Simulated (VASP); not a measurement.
Crystal: K2S.

```
CELL_PARAMETERS angstrom
0.00000 3.70694 3.70694
3.70694 0.00000 3.70694
3.70694 3.70694 0.00000
ATOMIC_POSITIONS crystal
K 0.25000 0.25000 0.25000
K 0.75000 0.75000 0.75000
S 0.00000 0.00000 0.00000
```

Base run:

* Program: VASP 6.6.1
* Functional: PBE
* Potentials or basis: VASP PAW PBE potentials, release 64 (K_sv, S)
* Cutoff: 500 eV
* k mesh: 4 × 4 × 4
* Occupations: gaussian, width 0.01 eV
* Spin: no spin polarisation

Its results: band gap on the k mesh 2.37 eV (least direct gap 2.56 eV); pressure 0.4 GPa.

Task: The run is repeated on the same cell with these changes: functional from PBE to HSE06; cutoff from 500 eV to 400 eV. What comes out?

Result: Band gap on the k mesh 3.30 eV (least direct gap 3.48 eV); pressure 0.1 GPa.

Caveats: the PAW data sets were made with another functional, which shifts forces and pressure a little (at least some runs).

A k mesh can miss the band edges.

Wall time of the runs with 3 atoms in the input: PBE single point, 35 s; HSE06 single point, 23 min. They ran on one MPI rank of Intel Xeon Platinum 8259CL (Skylake/Cascade Lake). The times give a sense of scale, and aren't a controlled comparison. The hosts were shared, so the times are rough.
